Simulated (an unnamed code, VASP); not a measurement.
## BN in VASP and in the unnamed code

Contents of INCAR:

```
  PREC = Accurate
  ENCUT = 520
  EDIFF = 1E-6
  ISMEAR = 0
  SIGMA = 0.01
  LREAL = False
  LASPH = True
  NELM = 60
  ALGO = Normal
  ISIF = 2
  LWAVE = False
  LCHARG = False
  GGA = RP
  IVDW = 12
  NBANDS = 11
```

File KPOINTS:

```
regular mesh
0
Gamma
  12 12 12
```

The input POSCAR:

```
BN
1.0
    2.4902264169      0.0022634038     -0.2362181539
   -1.2358622829      2.1619168260      0.2362028821
   -0.9516255296     -0.8940193700      3.1918332104
B N
1 1
Direct
    0.9912911389      0.9915497733     -0.0057730878
    0.6568578611      0.3243342267      0.9925780878
```

Input for the unnamed code:

```yaml
crystal:
  lattice:
    - [2.4902264169, 0.0022634038, -0.2362181539]
    - [-1.2358622829, 2.161916826, 0.2362028821]
    - [-0.9516255296, -0.89401937, 3.1918332104]
  atoms:
    - { symbol: B, position: [0.9912911389, 0.9915497733, -0.0057730878] }
    - { symbol: "N", position: [0.6568578611, 0.3243342267, 0.9925780878] }
kpoints:
  mp_grid: { grid: [12, 12, 12] }
hamiltonian:
  xc: rpbe
  dispersion: d3bj
scf:
  occupations: { method: fixed }
output:
  forces: true
  eigenvalues: true
  stress: true
```

Alike in both runs: task single point; functional RPBE; dispersion D3(BJ); k mesh 12 × 12 × 12; no spin polarisation.

|  | VASP | unnamed code |
| --- | --- | --- |
| version | VASP 6.6.1 | unnamed code |
| potentials or method | VASP PAW PBE potentials, release 64 (B, N) | scalar-relativistic, plane waves, PAW |
| plane-wave cutoff (eV) | 520 | 420 |
| occupations | gaussian, width 0.01 eV | fixed |
| valence electrons in the cell | 8 | 8 |

The unnamed code gave:

- gap on the k mesh at the Fermi level (eV): 4.20
- pressure (GPa): -0.1
- traceless stress, the component that is largest in VASP (GPa): -0.74

Task: Estimate VASP's values.

Result: gap on the k mesh at the Fermi level (eV): 4.19; pressure (GPa): 0.0; traceless stress, the component that is largest in VASP (GPa): -0.96.

VASP's potentials were made for PBE, not for RPBE.

Time and hardware:

- unnamed code: 3.1 s of wall time on 1 thread of an Intel Xeon 6975P-C (Granite Rapids), started by `dft run input.yaml --threads 1 --pin off --max-ram 3072MiB --backend cpu --events-out ev --progress --plain --runs-dir out`.

Each time is that of a single run on a shared host, so it is rough. A time includes anything else that the run computed. The unnamed code was a development build.
